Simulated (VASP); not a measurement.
# CoGe (P2_13) in VASP: a series of runs, part 2 of 2

VASP 6.6.1.

## (3) Single point, LDA

This run uses another cell than the first one, of 11.59 Å³/atom.

Input file INCAR:

```
SYSTEM = CoGe
PREC = Accurate ; ENCUT = 600
EDIFF = 1E-6 ; ISMEAR = 0
SIGMA = 0.1 ; LREAL = .FALSE.
LASPH = .TRUE. ; NELM = 120
ALGO = Normal ; ISIF = 2
LWAVE = .FALSE. ; LCHARG = .FALSE.
GGA = CA ; NBANDS = 56
GGA_COMPAT = .FALSE.
```

Input file KPOINTS:

```
regular mesh
0
G
  8 8 8
  0 0 0
```

Input file POSCAR:

```
CoGe
1.0
    4.5254557176      0.0000000000      0.0000000000
    0.0000000000      4.5254557176      0.0000000000
    0.0000000000      0.0000000000      4.5254557176
Co Ge
4 4
Direct
    0.1382845413      0.1382845413      0.1382845413
    0.3617154587      0.8617154587      0.6382845413
    0.6382845413      0.3617154587      0.8617154587
    0.8617154587      0.6382845413      0.3617154587
    0.8398024060      0.8398024060      0.8398024060
    0.6601975940      0.1601975940      0.3398024060
    0.3398024060      0.6601975940      0.1601975940
    0.1601975940      0.3398024060      0.6601975940
```

Potentials or basis: VASP PAW LDA potentials, release 64 (Co, Ge_d).

Launch:

```console
> cat potpaw_LDA.64/Co/POTCAR potpaw_LDA.64/Ge_d/POTCAR > POTCAR
> mpirun -np 1 vasp_std > vasp.out
```

OUTCAR:

```text
SYSTEM = CoGe
   PREC = Accurate
   ENCUT = 600
   EDIFF = 1E-6
   ISMEAR = 0
   LREAL = .FALSE.
   LASPH = .TRUE.
   NELM = 120
   ISIF = 2
   GGA = CA

 ion  position               nearest neighbor table
   1  0.138  0.138  0.138-   5 2.34   7 2.35   6 2.35   8 2.35   7 2.53   8 2.53   6 2.53   3 2.78
                             4 2.78   2 2.78   2 2.78   4 2.78   3 2.78
   2  0.362  0.862  0.638-   6 2.34   8 2.35   7 2.35   5 2.35   7 2.53   8 2.53   5 2.53   1 2.78
                             1 2.78   3 2.78   3 2.78   4 2.78   4 2.78
   3  0.638  0.362  0.862-   7 2.34   5 2.35   6 2.35   8 2.35   8 2.53   6 2.53   5 2.53   1 2.78
                             4 2.78   2 2.78   2 2.78   4 2.78   1 2.78
   4  0.862  0.638  0.362-   8 2.34   6 2.35   7 2.35   5 2.35   6 2.53   5 2.53   7 2.53   1 2.78
                             3 2.78   2 2.78   1 2.78   2 2.78   3 2.78
   5  0.840  0.840  0.840-   1 2.34   3 2.35   2 2.35   4 2.35   3 2.53   4 2.53   2 2.53   6 2.81
                             7 2.81   8 2.81   6 2.81   8 2.81   7 2.81
   6  0.660  0.160  0.340-   2 2.34   4 2.35   3 2.35   1 2.35   3 2.53   4 2.53   1 2.53   8 2.81
                             5 2.81   5 2.81   7 2.81   7 2.81   8 2.81
   7  0.340  0.660  0.160-   3 2.34   1 2.35   2 2.35   4 2.35   4 2.53   2 2.53   1 2.53   8 2.81
                             5 2.81   8 2.81   6 2.81   6 2.81   5 2.81
   8  0.160  0.340  0.660-   4 2.34   2 2.35   3 2.35   1 2.35   2 2.53   1 2.53   3 2.53   7 2.81
[... 1621 lines left out ...]

 [... further k-points ...]

------------------------ aborting loop because EDIFF is reached ----------------------------------------

  FORCE on cell =-STRESS in cart. coord.  units (eV):
  Direction    XX          YY          ZZ          XY          YZ          ZX
  --------------------------------------------------------------------------------------
  -------------------------------------------------------------------------------------
  Total        0.3273103      0.3273103      0.3273103      0.0000000      0.0000000      0.0000000
  in kB        5.6582647      5.6582647      5.6582647      0.0000000      0.0000000      0.0000000
  external PRESSURE =       5.6582647 kB  Pullay stress =       0.0000000 kB

 VOLUME and BASIS-vectors are now :
 -----------------------------------------------------------------------------
  energy-cutoff  :      600.00
  volume of cell :       92.68
      direct lattice vectors                 reciprocal lattice vectors
     4.525455718  0.000000000  0.000000000     0.220972221  0.000000000  0.000000000
     0.000000000  4.525455718  0.000000000     0.000000000  0.220972221  0.000000000
     0.000000000  0.000000000  4.525455718     0.000000000  0.000000000  0.220972221

 POSITION                                       TOTAL-FORCE (eV/Angst)
 -----------------------------------------------------------------------------------
      0.62580      0.62580      0.62580         0.014777      0.014777      0.014777
      1.63693      3.89966      2.88853        -0.014777     -0.014777      0.014777
      2.88853      1.63693      3.89966         0.014777     -0.014777     -0.014777
      3.89966      2.88853      1.63693        -0.014777      0.014777     -0.014777
      3.80049      3.80049      3.80049         0.004070      0.004070      0.004070
      2.98769      0.72497      1.53776        -0.004070     -0.004070      0.004070
      1.53776      2.98769      0.72497         0.004070     -0.004070     -0.004070
      0.72497      1.53776      2.98769        -0.004070      0.004070     -0.004070
 -----------------------------------------------------------------------------------
    total drift:                                0.000000      0.000000     -0.000000

  FREE ENERGIE OF THE ION-ELECTRON SYSTEM (eV)
  ---------------------------------------------------
  free  energy   TOTEN  =       -56.0941876540 eV

  energy  without entropy=      -56.0846970290  energy(sigma->0) =      -56.08944234
```

OSZICAR:

```text
N       E                     dE             d eps       ncg     rms          rms(c)
DAV:   1     0.108083235619E+04    0.10808E+04   -0.41812E+04  5968   0.484E+03
DAV:   2     0.179304396170E+03   -0.90153E+03   -0.85750E+03  5040   0.112E+03
DAV:   3    -0.417113017957E+02   -0.22102E+03   -0.21273E+03  5040   0.310E+02
DAV:   4    -0.597711183545E+02   -0.18060E+02   -0.17806E+02  5824   0.988E+01
DAV:   5    -0.602245163820E+02   -0.45340E+00   -0.45294E+00  5576   0.178E+01    0.221E+01
DAV:   6    -0.631133901903E+02   -0.28889E+01   -0.58491E+01  6880   0.701E+01    0.210E+01
DAV:   7    -0.562015155536E+02    0.69119E+01   -0.27038E+01  5584   0.548E+01    0.538E+00
DAV:   8    -0.561482100358E+02    0.53306E-01   -0.23710E+00  5688   0.746E+00    0.206E+00
DAV:   9    -0.560957342142E+02    0.52476E-01   -0.18787E-01  6160   0.452E+00    0.461E-01
DAV:  10    -0.560947455016E+02    0.98871E-03   -0.20620E-02  5768   0.113E+00    0.245E-01
DAV:  11    -0.560941852532E+02    0.56025E-03   -0.15797E-03  6536   0.366E-01    0.986E-02
DAV:  12    -0.560941915190E+02   -0.62658E-05   -0.18240E-04  6032   0.137E-01    0.293E-02
DAV:  13    -0.560941884572E+02    0.30618E-05   -0.34814E-05  7352   0.677E-02    0.112E-02
DAV:  14    -0.560941876540E+02    0.80323E-06   -0.69087E-06  5192   0.285E-02
   1 F= -.56094188E+02 E0= -.56089442E+02  d E =-.949062E-02
```

Run time: 3.2 min. Hardware: 1 thread of Intel Xeon 8481C, shared host; peak memory 0.32 GiB.

What came out:

* Free energy: -56.0942 eV
* Pressure: 0.6 GPa
* Largest force: 0.026 eV/Å
* Band gap on the k mesh: zero (bands 46 and 47 overlap by 0.24 eV)

Forces in eV/Å, atoms in the order of the input:
```
Co   0.015  0.015  0.015
Co  -0.015 -0.015  0.015
Co   0.015 -0.015 -0.015
Co  -0.015  0.015 -0.015
Ge   0.004  0.004  0.004
Ge  -0.004 -0.004  0.004
Ge   0.004 -0.004 -0.004
Ge  -0.004  0.004 -0.004
```

Levels at points of the mesh, in eV from the Fermi level:
```tsv
k point	band 44	band 45	band 46	band 47	band 48	band 49
(0.00, 0.00, 0.00)	-0.72	-0.06	-0.06	-0.06	1.98	1.98
(0.50, 0.00, 0.00)	-0.61	-0.43	-0.43	1.02	1.02	1.09
(0.50, 0.50, 0.00)	-0.91	0.00	0.00	0.40	0.40	1.61
(0.50, 0.50, 0.50)	-1.06	-0.24	-0.24	-0.24	-0.24	4.80
```

Caveat: the run has no spin polarisation.
